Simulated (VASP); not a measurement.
Write the native input for VASP 6.6.1 that does the following.

| Quantity | Value |
| --- | --- |
| Task | single point |
| Functional | r2SCAN |
| Dispersion | rVV10 |
| Potentials or basis | VASP PAW PBE potentials, release 64 (Hf_pv, O) |
| Cutoff | 660 eV |
| k mesh | 8 × 8 × 8 |
| Occupations | gaussian, width 0.02 eV |
| Spin | no spin polarisation |
| Dipole correction | no |
| Further INCAR settings | ALGO = Normal; EDIFF = 1e-06; NBANDS = 18 |

HfO2:

```xyz
3
Lattice="0.0000 2.5237 2.5237 2.5237 0.0000 2.5237 2.5237 2.5237 0.0000" Properties=species:S:1:pos:R:3 pbc="T T T"
Hf    0.0000    0.0000    0.0000
O     1.2619    1.2619    1.2619
O     3.7856    3.7856    3.7856
```

These files were run (other wordings do the same):

POSCAR

```
HfO2
1.0
    0.0000000000      2.5237004772      2.5237004772
    2.5237004772      0.0000000000      2.5237004772
    2.5237004772      2.5237004772      0.0000000000
Hf O
1 2
Direct
    0.0000000000      0.0000000000      0.0000000000
    0.2500000000      0.2500000000      0.2500000000
    0.7500000000      0.7500000000      0.7500000000
```

INCAR.step1

```
SYSTEM = HfO2
PREC = Accurate
ENCUT = 660
ISMEAR = 0
SIGMA = 0.02
LREAL = .FALSE.
LASPH = .TRUE.
NELM = 120
NBANDS = 18
GGA = PE
ALGO = Normal
EDIFF = 1E-5
LWAVE = .TRUE.
LCHARG = .FALSE.
GGA_COMPAT = .FALSE.
```

INCAR.step2

```
SYSTEM = HfO2
PREC = Accurate
ENCUT = 660
EDIFF = 1E-6
ISMEAR = 0
SIGMA = 0.02
LREAL = .FALSE.
LASPH = .TRUE.
NELM = 120
ALGO = Normal
ISIF = 2
LWAVE = .FALSE.
LCHARG = .FALSE.
METAGGA = R2SCAN
LMIXTAU = .TRUE.
LUSE_VDW = .TRUE.
IVDW_NL = 2
BPARAM = 11.95
CPARAM = 0.0093
NBANDS = 18
ISTART = 1
GGA_COMPAT = .FALSE.
```

KPOINTS

```
regular mesh
0
G
  8 8 8
  0 0 0
```

Potentials or basis: VASP PAW PBE potentials, release 64 (Hf_pv, O).

Launch:

```sh
$ cat potpaw_PBE.64/Hf_pv/POTCAR potpaw_PBE.64/O/POTCAR > POTCAR
$ cp INCAR.step1 INCAR
$ mpirun -np 1 vasp_std > vasp.out
$ cp INCAR.step2 INCAR
$ mpirun -np 1 vasp_std > vasp.out
```

Results of the run:

```yaml
Pressure: -4.0 GPa
Band_gap_on_the_k_mesh: 4.30 eV
```

Caveat: the cell stands under tension; the PAW data sets were made with another functional, which shifts forces and pressure a little; spin-orbit coupling is left out, which moves the levels of the heavy elements.

It took 3.1 min on 1 thread of Intel Xeon 8481C (shared host), peak memory 0.29 GiB.
